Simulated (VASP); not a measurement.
# HfPd2N4 (P4/mmm) in VASP: further runs

The runs below take HfPd2N4 through single point, with PBE.

All numbers are computed with VASP 6.6.1; they aren't measurements. Logs are shortened: lines on timing, memory, paths and dates and some standing lists are left out, and cuts for length are marked.

## Step 1: The cell of the first run

It takes space group P4/mmm (No. 123, tetragonal). The conventional cell has a = 3.859 Å, b = 3.859 Å, c = 5.471 Å, α = 90.00°, β = 90.00°, γ = 90.00°. Within 3.0 Å of Hf (site symmetry 4/mmm) lie 8 N at 2.29 Å and 6 Pd at 2.73 to 2.74 Å. Pd (site symmetry 4/mmm) has 8 N at 2.29 Å and 4 Hf at 2.73 Å within 3.0 Å. Pd (site symmetry 4/mmm) has 8 N at 2.44 Å and 2 Hf at 2.74 Å within 3.2 Å. N (site symmetry 2mm) has 2 Hf at 2.29 Å and 4 Pd at 2.29 to 2.44 Å and 6 N at 2.47 to 3.00 Å within 3.1 Å.

The cell was generated, and may not be a known phase.

## Step 2: Single point, PBE

INCAR reads:

```
SYSTEM = HfPd2N4
PREC = Accurate ; ENCUT = 600
EDIFF = 1E-6 ; ISMEAR = 0
SIGMA = 0.15 ; LREAL = .FALSE.
LASPH = .TRUE. ; NELM = 120
ALGO = Normal ; ISIF = 2
LWAVE = .FALSE. ; LCHARG = .FALSE.
GGA = PE ; NBANDS = 34
GGA_COMPAT = .FALSE.
```

KPOINTS reads:

```
Automatic mesh
0
G
  3 3 2
  0 0 0
```

POSCAR reads:

```
HfPd2N4
1.0
    3.8590023506      0.0000000000      0.0000000000
    0.0000000000      3.8590023506      0.0000000000
    0.0000000000      0.0000000000      5.4707021287
Hf Pd N
1 2 4
Direct
    0.5000000000      0.5000000000      0.0000000000
    0.0000000000      0.0000000000      0.0000000000
    0.5000000000      0.5000000000      0.5000000000
    0.0000000000      0.5000000000      0.2258078069
    0.5000000000      0.0000000000      0.7741921931
    0.0000000000      0.5000000000      0.7741921931
    0.5000000000      0.0000000000      0.2258078069
```

Potentials or basis: VASP PAW PBE potentials, release 64 (Hf_pv, Pd, N).

Launch:

```bash
$ cat potpaw_PBE.64/Hf_pv/POTCAR potpaw_PBE.64/Pd/POTCAR potpaw_PBE.64/N/POTCAR > POTCAR
$ mpirun -np 1 vasp_std > vasp.out
```

OUTCAR:

```text
SYSTEM = HfPd2N4
   PREC = Accurate
   ENCUT = 600
   EDIFF = 1E-6
   ISMEAR = 0
   LREAL = .FALSE.
   LASPH = .TRUE.
   NELM = 120
   ISIF = 2
   GGA = PE

 ion  position               nearest neighbor table
   1  0.500  0.500  0.000-   4 2.29   5 2.29   6 2.29   7 2.29   5 2.29   7 2.29   4 2.29   6 2.29
                             2 2.73   2 2.73   2 2.73   2 2.73   3 2.74   3 2.74
   2  0.000  0.000  0.000-   4 2.29   5 2.29   6 2.29   7 2.29   4 2.29   6 2.29   5 2.29   7 2.29
                             1 2.73   1 2.73   1 2.73   1 2.73
   3  0.500  0.500  0.500-   4 2.44   5 2.44   6 2.44   7 2.44   5 2.44   7 2.44   4 2.44   6 2.44
                             1 2.74   1 2.74
   4  0.000  0.500  0.226-   1 2.29   2 2.29   2 2.29   1 2.29   3 2.44   3 2.44
   5  0.500  0.000  0.774-   1 2.29   2 2.29   1 2.29   2 2.29   3 2.44   3 2.44
   6  0.000  0.500  0.774-   1 2.29   2 2.29   2 2.29   1 2.29   3 2.44   3 2.44
   7  0.500  0.000  0.226-   1 2.29   2 2.29   1 2.29   2 2.29   3 2.44   3 2.44

  LATTYP: Found a simple tetragonal cell.
 ALAT       =     3.8590023506
 C/A-ratio  =     1.4176467469

  Lattice vectors:

 A1 = (   3.8590023506,   0.0000000000,   0.0000000000)
 A2 = (   0.0000000000,   3.8590023506,   0.0000000000)
 A3 = (   0.0000000000,   0.0000000000,   5.4707021287)

Analysis of symmetry for initial positions (statically):
=====================================================================
 Subroutine PRICEL returns:
 Original cell was already a primitive cell.

 Routine SETGRP: Setting up the symmetry group for a
 simple tetragonal supercell.

 Subroutine GETGRP returns: Found 16 space group operations
 (whereof 16 operations were pure point group operations)
 out of a pool of 16 trial point group operations.

The static configuration has the point symmetry D_4h.

Analysis of symmetry for dynamics (positions and initial velocities):
=====================================================================
 Subroutine PRICEL returns:
 Original cell was already a primitive cell.

 Routine SETGRP: Setting up the symmetry group for a
 simple tetragonal supercell.

 Subroutine GETGRP returns: Found 16 space group operations
 (whereof 16 operations were pure point group operations)
 out of a pool of 16 trial point group operations.

The dynamic configuration has the point symmetry D_4h.

 Subroutine INISYM returns: Found 16 space group operations
 (whereof 16 operations are pure point group operations),
 and found     1 'primitive' translations

----------------------------------------------------------------------------------------

                                     Primitive cell

  volume of cell :      81.4691

  direct lattice vectors                    reciprocal lattice vectors
     3.859002351  0.000000000  0.000000000     0.259134333  0.000000000  0.000000000
     0.000000000  3.859002351  0.000000000     0.000000000  0.259134333  0.000000000
     0.000000000  0.000000000  5.470702129     0.000000000  0.000000000  0.182791893

  length of vectors
     3.859002351  3.859002351  5.470702129     0.259134333  0.259134333  0.182791893

  position of ions in fractional coordinates (direct lattice)
     0.500000000  0.500000000  0.000000000
     0.000000000  0.000000000  0.000000000
     0.500000000  0.500000000  0.500000000
     0.000000000  0.500000000  0.225807807
     0.500000000  0.000000000  0.774192193
     0.000000000  0.500000000  0.774192193
     0.500000000  0.000000000  0.225807807

  ion indices of the primitive-cell ions
   primitive index   ion index
                 1           1
                 2           2
                 3           3
                 4           4
                 5           5
                 6           6
                 7           7

----------------------------------------------------------------------------------------

 KPOINTS: Automatic mesh

Automatic generation of k-mesh.
 Grid dimensions read from file:
 generate k-points for:    3    3    2

 Generating k-lattice:

  Cartesian coordinates                     Fractional coordinates (reciprocal lattice)
     0.086378111  0.000000000  0.000000000     0.333333333  0.000000000  0.000000000
     0.000000000  0.086378111  0.000000000     0.000000000  0.333333333  0.000000000
     0.000000000  0.000000000  0.091395947     0.000000000  0.000000000  0.500000000

  Length of vectors
     0.086378111  0.086378111  0.091395947

  Shift w.r.t. Gamma in fractional coordinates (k-lattice)
     0.000000000  0.000000000  0.000000000

 Subroutine IBZKPT returns following result:
 ===========================================

 Found      6 irreducible k-points:

 Following reciprocal coordinates:
            Coordinates               Weight
  0.000000  0.000000  0.000000      1.000000
  0.333333  0.000000  0.000000      4.000000
  0.333333  0.333333  0.000000      4.000000
  0.000000  0.000000  0.500000      1.000000
  0.333333  0.000000  0.500000      4.000000
  0.333333  0.333333  0.500000      4.000000
   k-points           NKPTS =      6   k-points in BZ     NKDIM =      6   number of bands    NBANDS=     34
   number of dos      NEDOS =    301   number of ions     NIONS =      7
   total plane-waves  NPLWV =  49152
   dimension x,y,z NGX =    32 NGY =   32 NGZ =   48
   dimension x,y,z NGXF=    64 NGYF=   64 NGZF=   96
   ions per type =               1   2   4
   NGX,Y,Z   is equivalent  to a cutoff of  13.79, 13.79, 14.59 a.u.
   NGXF,Y,Z  is equivalent  to a cutoff of  27.57, 27.57, 29.17 a.u.
 SYSTEM =  HfPd2N4
   PREC   = accura    normal or accurate (medium, high low for compatibility)
   ISTART =      0    job   : 0-new  1-cont  2-samecut
   ICHARG =      2    charge: 1-file 2-atom 10-const
   ISPIN  =      1    spin polarized calculation?
   LNONCOLLINEAR =      F non collinear calculations
   LSORBIT =      F    spin-orbit coupling
   LASPH  =      T    aspherical Exc in radial PAW
   ENCUT  =  600.0 eV  44.10 Ry    6.64 a.u.   7.71  7.71 10.93*2*pi/ulx,y,z
   NELM   =    120;   NELMIN=  2; NELMDL= -5     # of ELM steps
   EDIFF  = 0.1E-05   stopping-criterion for ELM
   LREAL  =      F    real-space projection
   EDIFFG = 0.1E-04   stopping-criterion for IOM
   NSW    =      0    number of steps for IOM
   IBRION =     -1    ionic relax: 0-MD 1-quasi-New 2-CG
   NFREE  =      0    steps in history (QN), initial steepest desc. (CG)
   ISIF   =      2    stress and relaxation
   ISYM   =      2    0-nonsym 1-usesym 2-fastsym
   POTIM  = 0.5000    time-step for ionic-motion
   TEBEG  =    0.0;   TEEND  =   0.0 temperature during run
   PSTRESS=    0.0 pullay stress
   NELECT =      50.0000    total number of electrons
   NUPDOWN=      -1.0000    fix difference up-down
   EMIN   =  10.00;   EMAX   =-10.00  energy-range for DOS
   EFERMI =   0.00;   METHOD = LEGACY
   ISMEAR =     0;   SIGMA  =   0.15  broadening in eV -4-tet -1-fermi 0-gaus
   EFERMI_NEDOS =   21; number of points for ismear=-14 and -15
   IALGO  =     38    algorithm
   IMIX   =      4    mixing-type and parameters
     AMIX     =   0.40;   BMIX     =  1.00
     AMIX_MAG =   1.60;   BMIX_MAG =  1.00
  volume/ion in A,a.u.               =      11.64        78.54
  Fermi-wavevector in a.u.,A,eV,Ry     =   1.391235  2.629053 26.334544  1.935534
  Thomas-Fermi vector in A             =   2.515093
   LORBIT       =      0    0 simple, 1 ext, 2 COOP (PROOUT), +10 PAW based schemes
   GGA     = PE    functional components
   LHFCALC =     F    Hartree Fock is set to
   AEXX    =    0.0000 exact exchange contribution
   IVDW    =     0    specifies the selected vdW correction
   LEPSILON=     F    determine dielectric tensor
   LRPA    =     F    only Hartree local field effects (RPA)
 non-spin polarized calculation
 Gauss-broadening in eV      SIGMA  =   0.15
  energy-cutoff  :      600.00
  volume of cell :       81.47
 maximum number of plane-waves:      2736
 NGX is ok and might be reduce to    32
   NGX = 15   NGY = 15   NGZ = 21

 number of electron      49.9999993 magnetization

 Free energy of the ion-electron system (eV)
  ---------------------------------------------------
  ext. energy  EPLUGINS =         0.00000000
  ---------------------------------------------------
  free energy    TOTEN  =       -48.34844843 eV

  energy without entropy =      -48.30174583  energy(sigma->0) =      -48.32509713

 E-fermi :   6.1803     XC(G=0): -12.0703

 val. band max:        6.1518749470   @ k =   0.0000   0.0000   0.0000
 cond. band min:       6.5476236612   @ k =   0.3333   0.3333   0.5000
 fundamental gap:      0.3957487142
 Fermi energy:         6.1802825599

 k-point     1 :       0.0000    0.0000    0.0000
  band No.  band energies     occupation
      1     -23.9236      2.00000
      2     -23.8762      2.00000
      3     -23.8762      2.00000
      4      -9.5181      2.00000
      5      -7.7184      2.00000
      6      -7.0996      2.00000
[... 26 lines left out ...]
     33      14.5485      0.00000
     34      14.8967      0.00000

 k-point     2 :       0.3333    0.0000    0.0000
  band No.  band energies     occupation
      1     -23.9883      2.00000
      2     -23.9101      2.00000
      3     -23.8841      2.00000
      4      -8.7321      2.00000
      5      -7.6327      2.00000
      6      -7.0639      2.00000
[... 26 lines left out ...]
     33      13.0070      0.00000
     34      14.2804      0.00000

 k-point     3 :       0.3333    0.3333    0.0000
  band No.  band energies     occupation
      1     -23.9808      2.00000
      2     -23.9670      2.00000
      3     -23.8954      2.00000
      4      -7.9968      2.00000
      5      -7.3960      2.00000
      6      -7.1343      2.00000
[... 26 lines left out ...]
     33      13.3167      0.00000
     34      13.4288      0.00000

 k-point     4 :       0.0000    0.0000    0.5000
  band No.  band energies     occupation
      1     -23.9398      2.00000
      2     -23.8766      2.00000
      3     -23.8766      2.00000
      4      -9.2606      2.00000
      5      -7.5738      2.00000
      6      -7.5695      2.00000
[... 26 lines left out ...]
     33      13.3718      0.00000
     34      14.2132      0.00000

 k-point     5 :       0.3333    0.0000    0.5000
  band No.  band energies     occupation
      1     -23.9887      2.00000
      2     -23.9261      2.00000
      3     -23.8845      2.00000
      4      -8.4983      2.00000
      5      -7.5082      2.00000
      6      -7.3605      2.00000
[... 26 lines left out ...]
     33      14.2181      0.00000
     34      14.2996      0.00000

 k-point     6 :       0.3333    0.3333    0.5000
  band No.  band energies     occupation
      1     -23.9812      2.00000
      2     -23.9674      2.00000
      3     -23.9111      2.00000
      4      -7.8279      2.00000
      5      -7.3207      2.00000
      6      -7.2862      2.00000
[... 26 lines left out ...]
     33      13.2506      0.00000
     34      13.9351      0.00000

------------------------ aborting loop because EDIFF is reached ----------------------------------------

  FORCE on cell =-STRESS in cart. coord.  units (eV):
  Direction    XX          YY          ZZ          XY          YZ          ZX
  --------------------------------------------------------------------------------------
  -------------------------------------------------------------------------------------
  Total       -0.9691067     -0.9691067     -0.8817699      0.0000000      0.0000000     -0.0000000
  in kB      -19.0585140    -19.0585140    -17.3409422      0.0000000      0.0000000     -0.0000000
  external PRESSURE =     -18.4859901 kB  Pullay stress =       0.0000000 kB

 VOLUME and BASIS-vectors are now :
 -----------------------------------------------------------------------------
  energy-cutoff  :      600.00
  volume of cell :       81.47
      direct lattice vectors                 reciprocal lattice vectors
     3.859002351  0.000000000  0.000000000     0.259134333  0.000000000  0.000000000
     0.000000000  3.859002351  0.000000000     0.000000000  0.259134333  0.000000000
     0.000000000  0.000000000  5.470702129     0.000000000  0.000000000  0.182791893

 POSITION                                       TOTAL-FORCE (eV/Angst)
 -----------------------------------------------------------------------------------
      1.92950      1.92950      0.00000         0.000000     -0.000000     -0.000000
      0.00000      0.00000      0.00000         0.000000     -0.000000     -0.000000
      1.92950      1.92950      2.73535         0.000000     -0.000000     -0.000000
      0.00000      1.92950      1.23533         0.000000      0.000000     -0.021888
      1.92950      0.00000      4.23537        -0.000000     -0.000000      0.021888
      0.00000      1.92950      4.23537        -0.000000      0.000000      0.021888
      1.92950      0.00000      1.23533         0.000000     -0.000000     -0.021888
 -----------------------------------------------------------------------------------
    total drift:                                0.000000      0.000000      0.000000

  FREE ENERGIE OF THE ION-ELECTRON SYSTEM (eV)
  ---------------------------------------------------
  free  energy   TOTEN  =       -48.3484484259 eV

  energy  without entropy=      -48.3017458301  energy(sigma->0) =      -48.32509713
```

Run time: 46 s. Hardware: 1 thread of Intel Xeon 8259CL, shared host; peak memory 0.22 GiB.

What came out:

```yaml
Free_energy: -48.3484 eV
Pressure: -1.8 GPa
Largest_force: 0.022 eV/Å
Band_gap_on_the_k_mesh: zero (bands 25 and 26 overlap by 0.98 eV)
```

Forces on the atoms (eV/Å):
```
Hf   0.000  0.000  0.000
Pd   0.000  0.000  0.000
Pd   0.000  0.000  0.000
N    0.000  0.000 -0.022
N    0.000  0.000  0.022
N    0.000  0.000  0.022
N    0.000  0.000 -0.022
```

Levels at points of the mesh, in eV from the Fermi level:
```
           k point  band 23  band 24  band 25  band 26  band 27  band 28
(0.00, 0.00, 0.00)    -0.10    -0.03    -0.03     0.58     0.82     1.99
(0.00, 0.00, 0.50)    -1.42    -0.10     0.93     0.93     1.64     1.77
```

Caveat: the k points lie up to 0.57 Å⁻¹ apart, too coarse for converged energies and pressures of a metal; spin-orbit coupling is left out, which moves the levels of the heavy elements.

## Step 3: Single point, PBE

This run uses another cell than the first one, of 11.99 Å³/atom.

INCAR reads:

```
PREC = Accurate
ENCUT = 600
EDIFF = 1E-6
ISMEAR = 0
SIGMA = 0.15
LREAL = False
LASPH = True
NELM = 120
ALGO = Normal
ISIF = 2
LWAVE = False
LCHARG = False
GGA = PE
NBANDS = 34
GGA_COMPAT = False
```

KPOINTS reads:

```
Automatic mesh
0
Gamma
  3 3 3
```

POSCAR reads:

```
HfPd2N4
1.0
    4.3682528271      0.0000000000      0.0000000000
    0.0000000000      4.3682528271      0.0000000000
    0.0000000000      0.0000000000      4.3991914086
Hf Pd N
1 2 4
Direct
    0.5000000000      0.5000000000      0.0000000000
    0.5000000000      0.0000000000      0.5000000000
    0.0000000000      0.5000000000      0.5000000000
    0.5000000000      0.5000000000      0.5000000000
    0.0000000000      0.0000000000      0.5000000000
    0.5000000000      0.0000000000      0.0000000000
    0.0000000000      0.5000000000      0.0000000000
```

Potentials or basis: VASP PAW PBE potentials, release 64 (Hf_pv, Pd, N).

Launch:

```bash
$ cat potpaw_PBE.64/Hf_pv/POTCAR potpaw_PBE.64/Pd/POTCAR potpaw_PBE.64/N/POTCAR > POTCAR
$ mpirun -np 1 vasp_std > vasp.out
```

Wall time 45 s (1 thread of Intel Xeon 8259CL, shared host); peak memory 0.21 GiB.

It converged, with:

```
Free energy            : -50.4209 eV
Pressure               : -1.5 GPa
Band gap on the k mesh : zero (bands 25 and 26 overlap by 1.21 eV)
```

Stress tensor (GPa, compression positive):
```
-1.68  0.00  0.00
 0.00 -1.68  0.00
 0.00  0.00 -1.18
```

Levels at points of the mesh, in eV from the Fermi level:
| k point | band 23 | band 24 | band 25 | band 26 | band 27 | band 28 |
| --- | --- | --- | --- | --- | --- | --- |
| (0.00, 0.00, 0.00) | -1.26 | -1.07 | -1.07 | -0.54 | -0.17 | 0.01 |

Caveat: the k points lie up to 0.48 Å⁻¹ apart, too coarse for converged energies and pressures of a metal; spin-orbit coupling is left out, which moves the levels of the heavy elements.

(Continued in part 2 of 2.)

The gap in the log of VASP goes by the Fermi energy; the results here count the filled bands.